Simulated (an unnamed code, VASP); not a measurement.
**RbBr in VASP and in the unnamed code**

Contents of POSCAR:

```
RbBr
1.0
    0.0280869168      3.4716088936      3.4716088936
    3.4716088936      0.0280869168      3.4716088936
    3.4716088936      3.4716088936      0.0280869168
Rb Br
1 1
Direct
    0.0000000000      0.0000000000      0.0000000000
    0.5000000000      0.5000000000      0.5000000000
```

The input INCAR.step1:

```
SYSTEM = RbBr
PREC     = Accurate       ! precision mode
ENCUT    = 520            ! plane-wave cutoff, eV
ISMEAR   = 0              ! smearing method
SIGMA    = 0.01           ! smearing width, eV
LREAL    = .False.        ! projectors in reciprocal space
LASPH    = .True.         ! aspherical terms in the spheres
NELM     = 80             ! most SCF steps
NBANDS   = 15             ! bands
GGA      = PE             ! functional
ALGO     = Normal         ! electronic algorithm
EDIFF    = 1E-4           ! SCF threshold, eV
LWAVE    = .True.         ! write WAVECAR
LCHARG   = .False.        ! write CHGCAR
```

Contents of INCAR.step2:

```
SYSTEM = RbBr
PREC     = Accurate       ! precision mode
ENCUT    = 520            ! plane-wave cutoff, eV
EDIFF    = 1E-6           ! SCF threshold, eV
ISMEAR   = 0              ! smearing method
SIGMA    = 0.01           ! smearing width, eV
LREAL    = .False.        ! projectors in reciprocal space
LASPH    = .True.         ! aspherical terms in the spheres
NELM     = 80             ! most SCF steps
ALGO     = Normal         ! electronic algorithm
ISIF     = 2              ! what is computed and relaxed
LWAVE    = .False.        ! write WAVECAR
LCHARG   = .False.        ! write CHGCAR
METAGGA  = R2SCAN         ! meta-GGA
LMIXTAU  = .True.       
NBANDS   = 15             ! bands
ISTART   = 1
```

Contents of KPOINTS:

```
Automatic mesh
0
Gamma
  6 6 6
  0 0 0
```

Input for the unnamed code:

```yaml
crystal:
  lattice:
    - [0.0280869168, 3.4716088936, 3.4716088936]
    - [3.4716088936, 0.0280869168, 3.4716088936]
    - [3.4716088936, 3.4716088936, 0.0280869168]
  atoms:
    - { symbol: Rb, position: [0.0, 0.0, 0.0] }
    - { symbol: Br, position: [0.5, 0.5, 0.5] }
kpoints:
  mp_grid: { grid: [6, 6, 6] }
  band_path:
    path:
      - [0.0, 0.0, 0.0]
      - [0.5, 0.0, 0.5]
      - [0.625, 0.25, 0.625]
      - [0.375, 0.375, 0.75]
      - [0.5, 0.5, 0.5]
      - [0.5, 0.25, 0.75]
    npoints: 1
hamiltonian:
  xc: r2scan
scf:
  occupations: { method: fixed }
  n_extra_bands: 4
output:
  forces: true
  stress: true
  eigenvalues: true
  write_density: true
  write_potential: true
  elf: true
  volumetric_format: npy
```

Change from the starting cell: epitaxial_111 strain -0.5%.

Alike in both runs: task single point; functional r2SCAN; k mesh 6 × 6 × 6; no spin polarisation.

|  | VASP | unnamed code |
| --- | --- | --- |
| version | VASP 6.6.1 | unnamed code |
| potentials or method | VASP PAW PBE potentials, release 64 (Rb_sv, Br) | plane waves, PAW |
| plane-wave cutoff (eV) | 520 | 500 |
| occupations | gaussian, width 0.01 eV | fixed |
| valence electrons in the cell | 16 | 16 |

|  | VASP | unnamed code | unnamed code less VASP |
| --- | --- | --- | --- |
| gap on the k mesh at the Fermi level (eV) | 4.89 | 4.89 | 0.000 |
| pressure (GPa) | 0.1 | 0.1 | -0.02 |

VASP's potentials were made for PBE, not for r2SCAN.

Run times:

- unnamed code: 1.7 s of wall time on 4 threads of an Arm Neoverse V2, started by `dft run input.yaml --threads 4 --pin off --max-ram 4608MiB --backend cpu --events-out ev --progress --plain --runs-dir out`.

Each time is that of a single run on a host shared with other jobs, which can slow it. A time includes anything else that the run computed. The unnamed code was a development build. These times show the scale of the cost.
